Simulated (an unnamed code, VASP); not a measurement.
# One calculation of AlN, two programs

Contents of INCAR:

```
SYSTEM = AlN
  ALGO = Normal
  EDIFF = 1E-7
  EDIFFG = -0.002
  ENCUT = 520
  GGA = PS
  GGA_COMPAT = .False.
  IBRION = 2
  ISIF = 2
  ISMEAR = 0
  LASPH = .True.
  LCHARG = .False.
  LREAL = .False.
  LWAVE = .False.
  NELM = 120
  NELMIN = 4
  NSW = 60
  PREC = Accurate
  SIGMA = 0.02
```

The input KPOINTS:

```
k-points
0
Gamma
  9 9 4
  0 0 0
```

POSCAR

```
AlN
1.0
    3.1449155735      0.0000000000      0.0000000000
   -1.5724577868      2.7235767794      0.0000000000
    0.0000000000      0.0000000000      4.9525117870
Al N
2 2
Direct
    0.3333333333      0.6666666667     -0.0015228354
    0.6666666667      0.3333333333      0.4984771646
    0.3333333333      0.6666666667      0.3835228354
    0.6666666667      0.3333333333      0.8835228354
```

Input for the unnamed code:

```yaml
crystal:
  lattice:
    - [3.1449155735, 0.0, 0.0]
    - [-1.5724577868, 2.7235767794, 0.0]
    - [0.0, 0.0, 4.952511787]
  atoms:
    - { symbol: Al, position: [0.3333333333, 0.6666666667, -0.0015228354] }
    - { symbol: Al, position: [0.6666666667, 0.3333333333, 0.4984771646] }
    - { symbol: "N", position: [0.3333333333, 0.6666666667, 0.3835228354] }
    - { symbol: "N", position: [0.6666666667, 0.3333333333, 0.8835228354] }
basis:
  ecutwfc: 600.0
kpoints:
  mp_grid: { grid: [9, 9, 4] }
hamiltonian:
  xc: pbesol
scf:
  occupations: { method: gaussian, width: 0.02 }
output:
  forces: true
  stress: true
  eigenvalues: true
relax:
  adjacent_minimum: "off"
  f_tol: 0.002
  max_steps: 40
```

Change from the starting cell: strained cell.

Alike in both runs: task relaxation of the atoms; functional PBEsol; k mesh 9 × 9 × 4; occupations gaussian, width 0.02 eV; no spin polarisation.

|  | VASP | unnamed code |
| --- | --- | --- |
| version | VASP 6.6.1 | unnamed code |
| potentials or method | VASP PAW PBE potentials, release 64 (Al, N) | scalar-relativistic, plane waves, PAW |
| plane-wave cutoff (eV) | 520 | 600 |
| valence electrons in the cell | 16 | 16 |

```tsv
	VASP	unnamed code	unnamed code less VASP
gap on the k mesh at the Fermi level, each at its own relaxed structure (eV)	3.91	3.89	-0.013
```

VASP's potentials were made for PBE, not for PBEsol. The unnamed code's warnings: stress scf threshold loose.

Noted on VASP's run: the relaxation stopped at its first step, so nothing moved.

Cost of the runs:

|  | unnamed code | VASP |
| --- | --- | --- |
| wall time | 3.3 s | not given |
| run on | 4 threads | 1 core |
| processor | Intel Xeon Platinum 8259CL (Skylake/Cascade Lake) | Intel Xeon 8259CL |
| launch command | `dft run input.yaml --threads 4 --pin off --max-ram 10240MiB --backend cpu --events-out ev --progress --plain --runs-dir out` | `mpirun -np 1 vasp_std > vasp.out` |

Each time is that of a single run on a shared host, so it is rough. The unnamed code's time covers its whole relaxation, of 3 steps. The unnamed code was a development build.
